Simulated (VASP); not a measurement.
Wanted: the native input for a VASP 6.6.1 run.

- Task: single point
- Functional: LDA
- Potentials or basis: VASP PAW LDA potentials, release 64 (Sc_sv, Pd)
- Cutoff: 500 eV
- k mesh: 6 × 6 × 6
- Occupations: gaussian, width 0.1 eV
- Spin: non-collinear spin, zero start, spin-orbit coupling
- Starting moments: [[0.0, 0.0, 0.0], [0.0, 0.0, 0.0], [0.0, 0.0, 0.0], [0.0, 0.0, 0.0]] μB
- Dipole correction: no
- Further INCAR settings: ALGO = Normal; EDIFF = 1e-06; NBANDS = 55

The structure of ScPd3 lies in POSCAR:

```
ScPd3
1.0
    3.9820000000      0.0000000000      0.0000000000
    0.0000000000      3.9820000000      0.0000000000
    0.0000000000      0.0000000000      3.9820000000
Sc Pd
1 3
Direct
    0.0000000000      0.0000000000      0.0000000000
    0.0000000000      0.5000000000      0.5000000000
    0.5000000000      0.0000000000      0.5000000000
    0.5000000000      0.5000000000      0.0000000000
```

The input as run:

INCAR

```
  PREC = Accurate
  ENCUT = 500
  EDIFF = 1E-6
  ISMEAR = 0
  SIGMA = 0.1
  LREAL = F
  LASPH = T
  NELM = 200
  ALGO = Normal
  ISIF = 2
  LWAVE = F
  LCHARG = F
  MAGMOM = 0 0 0 0 0 0 0 0 0 0 0 0
  LORBIT = 11
  LSORBIT = T
  GGA_COMPAT = F
  LORBMOM = T
  LMAXMIX = 4
  NBANDS = 55
```

KPOINTS

```
Automatic mesh
0
Gamma
  6 6 6
```

Potentials or basis: VASP PAW LDA potentials, release 64 (Sc_sv, Pd).

The run is started by

```sh
$ cat potpaw_LDA.64/Sc_sv/POTCAR potpaw_LDA.64/Pd/POTCAR > POTCAR
$ mpirun -np 1 vasp_ncl > vasp.out
```

Results of the run:

The pressure is -9.2 GPa. The net moment is 0.00 μB per cell. The valence electrons inside the program's atomic spheres are Sc 9.47; Pd 9.50.

Caveat: the cell stands under tension.

It took 2.8 min on 1 thread of Intel Xeon 8481C (shared host), peak memory 0.28 GiB.
